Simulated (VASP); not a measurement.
# TiSi (zincblende type): electric field gradients with PBE

The system is TiSi (zincblende type).

```
Ti Si
1.0
     0.00000    2.89542    2.89542
     2.89542    0.00000    2.89542
     2.89542    2.89542    0.00000
Ti Si
1 1
Cartesian
  0.0000 0.0000 0.0000
  1.4477 1.4477 1.4477
```

| Item | Value |
| --- | --- |
| Program | VASP 6.6.1 |
| Task | electric field gradients |
| Functional | PBE |
| Potentials or basis | VASP PAW PBE potentials, release 64 (Ti_sv, Si) |
| Cutoff | 400 eV |
| k mesh | 12 × 12 × 12 |
| Occupations | fermi-dirac, width 0.05 eV |
| Spin | no spin polarisation |
| Dipole correction | no |
| Further INCAR settings | ALGO = Normal; EDIFF = 1e-08; NBANDS = 15 |

```yaml
Pressure: -0.2 GPa
Band_gap_on_the_k_mesh: 0.16 eV
Largest_electric_field_gradient_by_atom: under 0.05 V/Å² on every atom
```

Levels at points of the mesh, in eV from the valence-band top:
```
           k point  band 6  band 7  band 8  band 9  band 10  band 11
(0.00, 0.00, 0.00)   -0.93   -0.93   -0.93    1.09     1.09     5.66
(0.50, 0.00, 0.00)   -2.51   -0.67   -0.67    1.32     1.32     1.49
(0.50, 0.50, 0.00)   -2.56    0.00    0.00    0.16     1.61     1.66
```

It took 47 s on 1 thread of Intel Xeon 8481C, with other jobs on the host, peak memory 0.17 GiB.

A k mesh can miss the band edges.
